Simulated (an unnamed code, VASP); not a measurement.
# Ti2WN3 in VASP and in the unnamed code

```xyz
6
Lattice="2.4858 1.4352 2.7595 -2.4858 1.4352 2.7595 0.0000 -2.8704 2.7595" Properties=species:S:1:pos:R:3 pbc="T T T"
Ti    0.0000    0.0000    2.7687
Ti    0.0000    0.0000    5.5098
W     0.0000    0.0000    0.0000
N     1.6702    0.0000    4.1392
N    -0.8351   -1.4464    4.1392
N    -0.8351    1.4464    4.1392
```

Alike in both runs: functional PBE; k mesh 6 × 6 × 6; occupations gaussian, width 0.1 eV; collinear spin.

The unnamed code relaxed the structure, and its values are those at the end. VASP's run is a single point on that final structure, the one shown.

|  | VASP | unnamed code |
| --- | --- | --- |
| version | VASP 6.6.1 | unnamed code |
| potentials or method | VASP PAW PBE potentials, release 64 (Ti_sv, W_sv, N) | scalar-relativistic, plane waves, PAW |
| plane-wave cutoff (eV) | 600 | 420 |
| valence electrons in the cell | 53 | 53 |

VASP gave:

| Item | Value |
| --- | --- |
| gap on the k mesh at the Fermi level (eV) | none |
| pressure (GPa) | 0.8 |
| rms of the force components (eV/Å) | 0.008 |
| net moment per atom (μB) | 0.00 |

Task: Estimate the unnamed code's values.

Result: gap on the k mesh at the Fermi level (eV): none; pressure (GPa): 0.1; rms of the force components (eV/Å): 0.001; net moment per atom (μB): 0.00.

A gap of «none» marks a metal or a gap that the smearing closes. The unnamed code's warnings: seeded moment not kept.

Spin-orbit coupling is off throughout.

Time and hardware:

- unnamed code: 7.5 min of wall time on 1 thread of an Intel Xeon at 2.5 GHz (Skylake/Cascade Lake), started by `dft run input.yaml --threads 1 --pin off --max-ram 2560MiB --backend cpu --events-out ev --progress --plain --runs-dir out`.

Each time is that of a single run on a shared host, so it is rough. The unnamed code's time covers its whole relaxation, of 8 steps. The unnamed code was a development build. These times show the scale of the cost.
